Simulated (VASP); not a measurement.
A run of VASP 6.6.1 is set up as follows.

INCAR

```
SYSTEM = Ni
PREC = Accurate ; ENCUT = 520
EDIFF = 1E-6 ; ISMEAR = -1
SIGMA = 0.1 ; LREAL = .False.
LASPH = .True. ; NELM = 80
ALGO = Normal ; ISIF = 2
LWAVE = .False. ; LCHARG = .True.
GGA = PE ; LELF = .True.
LVHAR = .True. ; NBANDS = 50
```

KPOINTS

```
regular mesh
0
Gamma
  8 8 8
  0 0 0
```

The input POSCAR:

```
Ni
1.0
    4.4615525767      0.0000000000      0.0000000000
    0.0000000000      4.4615525767      0.0000000000
    0.0000000000      0.0000000000      4.4615525767
Ni
8
Direct
    1.0000000000      0.0000000000      0.0000000000
    0.5000000000      0.5000000000      0.5000000000
    0.2500000000      1.0000000000      0.5000000000
    0.7500000000      0.0000000000      0.5000000000
    0.5000000000      0.2500000000      0.0000000000
    0.5000000000      0.7500000000      1.0000000000
    0.0000000000      0.5000000000      0.2500000000
    0.0000000000      0.5000000000      0.7500000000
```

Potentials or basis: VASP PAW PBE potentials, release 64 (Ni).

The run is started by

```bash
$ cat potpaw_PBE.64/Ni/POTCAR > POTCAR
$ mpirun -np 1 vasp_std > vasp.out
```

Estimate the band gap on the k mesh.

zero (bands 40 and 41 overlap by 0.17 eV).

Estimate the pressure.

0.0 GPa.

Caveat: the run has no spin polarisation. Spin polarisation is off, so any magnetic state and its effect on volume and gap are missing.

Run time: the PBE single point behind this (8 atoms in its input) took 3.3 min of wall time on one MPI rank of Intel Xeon 8259CL. The host was shared with other jobs.
